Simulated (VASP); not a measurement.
Wanted: the native input for a VASP 6.6.1 run.

```yaml
Task: single point
Functional: PBE
Potentials_or_basis: VASP PAW PBE potentials, release 64 (Mg, Co, C)
Cutoff: 520 eV
k_mesh: 4 × 4 × 3
Occupations: gaussian, width 0.2 eV
Spin: collinear spin, ferromagnetic start
Starting_moments: "[0.0, 0.0, 0.0, 3.0, 3.0, 0.0] μB"
Dipole_correction: no
Further_INCAR_settings: ALGO = Normal; EDIFF = 1e-07; NBANDS = 27
```

The structure of Mg3Co2C lies in POSCAR:

```
Mg3Co2C
1.0
    5.4576576412     -0.0000000036      0.0000000000
   -2.7288288175      4.7264701643      0.0000000000
    0.0000000000      0.0000000000      5.6550287569
Mg Co C
3 2 1
Direct
    0.5000000000      0.0000000000      0.0000000000
    0.0000000000      0.5000000000      0.0000000000
    0.5000000000      0.5000000000      0.0000000000
    0.0000000000      0.0000000000      0.7062952040
    0.0000000000      0.0000000000      0.2937047960
    0.0000000000      0.0000000000      0.0000000000
```

The cell was generated, and may not be a known phase.

These files were run (other wordings do the same):

INCAR

```
PREC = Accurate
ENCUT = 520
EDIFF = 1E-7
ISMEAR = 0
SIGMA = 0.2
LREAL = False
LASPH = True
NELM = 150
ALGO = Normal
ISIF = 2
LWAVE = False
LCHARG = False
ISPIN = 2
MAGMOM = 0 0 0 3 3 0
LORBIT = 11
LMAXMIX = 4
GGA = PE
NBANDS = 27
```

KPOINTS

```
regular mesh
0
Gamma
  4 4 3
```

Potentials or basis: VASP PAW PBE potentials, release 64 (Mg, Co, C).

Command:

```sh
$ cat potpaw_PBE.64/Mg/POTCAR potpaw_PBE.64/Co/POTCAR potpaw_PBE.64/C/POTCAR > POTCAR
$ mpirun -np 1 vasp_std > vasp.out
```

Results of the run:

The pressure is 1.1 GPa and the largest force is 0.461 eV/Å. The net moment is 1.12 μB per cell and the site moments are Mg +0.01; Co +0.55; C -0.04 μB. The valence electrons inside the program's atomic spheres are Mg 0.37; Co 8.36; C 2.38.

Caveat: the k points lie up to 0.37 Å⁻¹ apart.

Wall time 3.2 min on 1 thread of Oxide Virtual Turin-like Processor (shared host), peak memory 0.3 GiB.
